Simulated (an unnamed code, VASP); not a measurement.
**Two plane-wave programs on W2Se**

```
W Se
1.0
     4.52178    0.00000    0.00000
    -2.26089    3.91598    0.00000
     0.00000    0.00000    2.98625
W Se
2 1
Cartesian
  0.0000 2.6107 0.0000
  2.2609 1.3053 0.0000
  0.0000 0.0000 1.4931
```

Alike in both runs: functional PBE; k mesh 6 × 6 × 4; occupations gaussian, width 0.2 eV; no spin polarisation.

The unnamed code relaxed the structure, and its values are those at the end. VASP's run is a single point on that final structure, the one shown.

|  | VASP | unnamed code |
| --- | --- | --- |
| version | VASP 6.6.1 | unnamed code |
| potentials or method | VASP PAW PBE potentials, release 64 (W_sv, Se) | scalar-relativistic, plane waves, PAW |
| plane-wave cutoff (eV) | 500 | 420 |
| valence electrons in the cell | 34 | 44 |

The unnamed code gave:

```
gap on the k mesh at the Fermi level (eV) : none
pressure (GPa)                            : 0.4
```

Task: Estimate VASP's values.

Result: gap on the k mesh at the Fermi level (eV): none; pressure (GPa): 0.8.

A gap of «none» marks a metal or a gap that the smearing closes. With one functional, cell and mesh, what is left measures potentials, basis and numerics. VASP's potentials hold 34 valence electrons a cell and the unnamed code's 44, so a difference there can come from the potentials and not from the codes.

The k mesh is coarse, so the values compare programs but aren't converged. Neither program's run includes spin-orbit coupling.

Run times:

- unnamed code: 50 s of wall time on 1 thread of an Intel Xeon at 2.7 GHz, started by `dft run input.yaml --threads 1 --pin off --max-ram 2560MiB --backend cpu --events-out ev --progress --plain --runs-dir out`.

Each time is that of a single run on a shared host, so it is rough. The unnamed code's time covers its whole relaxation, of 14 steps. The unnamed code was a development build. These times show the scale of the cost.
